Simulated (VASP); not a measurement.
Zn2CdS3:

```
Zn Cd S
1.0
    -1.94121    1.94121    8.23586
     1.94121   -1.94121    8.23586
     1.94121    1.94121   -8.23586
Zn Cd S
2 1 3
Direct
  0.41667 0.91667 0.50000
  0.08333 0.58333 0.50000
  0.75000 0.25000 0.50000
  0.66667 0.66667 0.00000
  0.33333 0.33333 0.00000
  0.00000 0.00000 0.00000
```

| Quantity | Value |
| --- | --- |
| Program | VASP 6.6.1 |
| Task | relaxation of cell and atoms |
| Functional | PBE |
| Potentials or basis | VASP PAW PBE potentials, release 64 (Zn, Cd, S) |
| Cutoff | 600 eV |
| k mesh | 6 × 6 × 6 |
| Occupations | gaussian, width 0.1 eV |
| Spin | no spin polarisation |

At the start: pressure 6.0 GPa; volume 20.69 Å³/atom.

Q: How do energy, volume and symmetry change on relaxing?

A: Over 8 steps the energy falls by 82.5 meV/atom and the volume is 21.99 Å³/atom (+6.3 %); space group I-4m2 (No. 119, to 0.1 Å) before and after.

Step by step:
```tsv
step	energy change (eV)	largest force (eV/Å)	pressure (GPa)	volume (Å³)
1	0.0000	1.9717	6.03	124.14
2	-0.3573	0.5334	-2.32	138.66
3	-0.3657	0.6942	-1.39	136.52
4	-0.4366	0.3771	-0.69	134.23
5	-0.4715	0.4186	0.60	131.24
6	-0.4908	0.1899	0.03	132.26
7	-0.4938	0.0864	-0.27	132.83
8	-0.4949	0.0119	0.16	131.93
```

Final structure:
```
CELL_PARAMETERS angstrom
-1.97362 1.97362 8.46731
1.97362 -1.97362 8.46731
1.97362 1.97362 -8.46731
ATOMIC_POSITIONS crystal
Zn 0.42226 0.92226 0.50000
Zn 0.07774 0.57774 0.50000
Cd 0.75000 0.25000 0.50000
S 0.65507 0.65507 0.00000
S 0.34493 0.34493 0.00000
S 0.00000 0.00000 0.00000
```

Timing: the PBE cell relaxation behind this (6 atoms in its input) took 54 min (wall time) on one MPI rank of Intel Xeon Platinum 8559C (Emerald Rapids). Command: `mpirun -np 1 vasp_std > vasp.out`. The host was shared, so the time is rough.
